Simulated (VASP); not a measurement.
Input of a VASP 6.6.1 run:

File INCAR:

```
  ALGO = Normal
  EDIFF = 1E-7
  ENCUT = 520
  GGA_COMPAT = F
  ISIF = 2
  ISMEAR = -1
  LASPH = T
  LCHARG = T
  LMAXMIX = 4
  LORBIT = 11
  LORBMOM = T
  LREAL = F
  LSORBIT = T
  LVHAR = T
  LWAVE = F
  MAGMOM = 0 0 0 0 0 0 0 0 0
  NBANDS = 35
  NELM = 150
  PREC = Accurate
  SIGMA = 0.05
```

Contents of KPOINTS:

```
k-points
0
Gamma
  9 9 9
```

File POSCAR:

```
Si2W
1.0
   -1.6069000000      1.6069000000      3.9149500000
    1.6069000000     -1.6069000000      3.9149500000
    1.6069000000      1.6069000000     -3.9149500000
W Si
1 2
Direct
    0.0000000000      0.0000000000      0.0000000000
    0.6653000000      0.6653000000      0.0000000000
    0.3347000000      0.3347000000      0.0000000000
```

Potentials or basis: VASP PAW LDA potentials, release 64 (W_sv, Si).

Command:

```bash
$ cat potpaw_LDA.64/W_sv/POTCAR potpaw_LDA.64/Si/POTCAR > POTCAR
$ mpirun -np 1 vasp_ncl > vasp.out
```

Problem. Estimate the largest force.

Solution. 0.066 eV/Å.

Problem. Predict the pressure.

Solution. -4.7 GPa.

Forces in eV/Å, atoms in the order of the input:
```
W    0.000  0.000  0.000
Si   0.000  0.000 -0.066
Si   0.000  0.000  0.066
```

Caveat: the cell stands under tension.

Run time: the LDA single point with spin-orbit coupling behind this (3 atoms in its input) took 3.6 min on one MPI rank of Intel Xeon 6975P-C (Granite Rapids). The host was shared with other jobs, which can slow a run.
